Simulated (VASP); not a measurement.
Zr18HO36F, 56 atoms in the cell. The cell holds a slab with vacuum, 56 atoms: a = 10.798 Å, b = 10.798 Å, c = 19.908 Å, α = 90.00°, β = 90.00°, γ = 60.00°. 

| Item | Value |
| --- | --- |
| Program | VASP 6.6.1 |
| Task | single point |
| Functional | RPBE |
| Potentials or basis | VASP PAW PBE potentials, release 64 (Zr_sv, O, F, H) |
| Cutoff | 520 eV |
| k mesh | 1 × 1 × 1 |
| Occupations | gaussian, width 0.03 eV |
| Spin | no spin polarisation |
| Dipole correction | no |
| Further INCAR settings | LREAL = Auto; ALGO = Normal; EDIFF = 1e-06; NBANDS = 254; NELMDL = -8 |

Potentials or basis: VASP PAW PBE potentials, release 64 (Zr_sv, O, F, H).

The run is started by

```console
$ cat potpaw_PBE.64/Zr_sv/POTCAR potpaw_PBE.64/O/POTCAR potpaw_PBE.64/F/POTCAR potpaw_PBE.64/H/POTCAR > POTCAR
$ mpirun -np 1 vasp_gam > vasp.out
```

Hardware: 1 thread of Intel(R) Xeon(R) Platinum 8259CL CPU @ 2.50GHz (Skylake/Cascade Lake) (shared host).

Question: How long does it take, and how much memory?

Answer: Wall time 24 min on 1 thread of Intel(R) Xeon(R) Platinum 8259CL CPU @ 2.50GHz (Skylake/Cascade Lake) (shared host), peak memory 1.8 GiB. Counts: scf iterations 30, k points 1.
